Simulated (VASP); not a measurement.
A run of VASP 6.6.1:

Contents of INCAR:

```
PREC = Accurate
ENCUT = 520
EDIFF = 1E-6
ISMEAR = 0
SIGMA = 0.05
LREAL = False
LASPH = True
NELM = 120
ALGO = Normal
ISIF = 2
LWAVE = False
LCHARG = False
LDIPOL = True
IDIPOL = 3
DIPOL = 0.5 0.5 0.342
GGA = PE
IVDW = 12
NBANDS = 50
GGA_COMPAT = False
NELMDL = -8
```

File KPOINTS:

```
Automatic mesh
0
Gamma
  7 7 1
  0.5 0.5 0
```

Contents of POSCAR:

```
SnO
1.0
    4.7229720650      0.0000000000      0.0000000000
    0.0000000000      4.7229720650      0.0000000000
    0.0000000000      0.0000000000     18.9550005206
Sn O
4 4
Direct
    0.0000000000      0.0000000000      0.2565945659
    0.5000000000      0.5000000000      0.2565945659
   -0.2000000000      0.8000000000      0.4268662711
    0.3000000000      1.3000000000      0.4268662711
    0.0000000000      0.5000000000      0.2757847595
    0.5000000000      0.0000000000      0.2374043723
   -0.2000000000      1.3000000000      0.4460564647
    0.3000000000      0.8000000000      0.4076760774
```

Potentials or basis: VASP PAW PBE potentials, release 64 (Sn_d, O).

Launch:

```sh
$ cat potpaw_PBE.64/Sn_d/POTCAR potpaw_PBE.64/O/POTCAR > POTCAR
$ mpirun -np 1 vasp_std > vasp.out
```

Hardware: 1 thread of Oxide Virtual Turin-like Processor (shared host).

Question: Estimate the wall time of this run.

Answer: Run time: 16 min on 1 thread of Oxide Virtual Turin-like Processor, on a shared host, peak memory 0.53 GiB. Counts: scf iterations 26, k points 16.
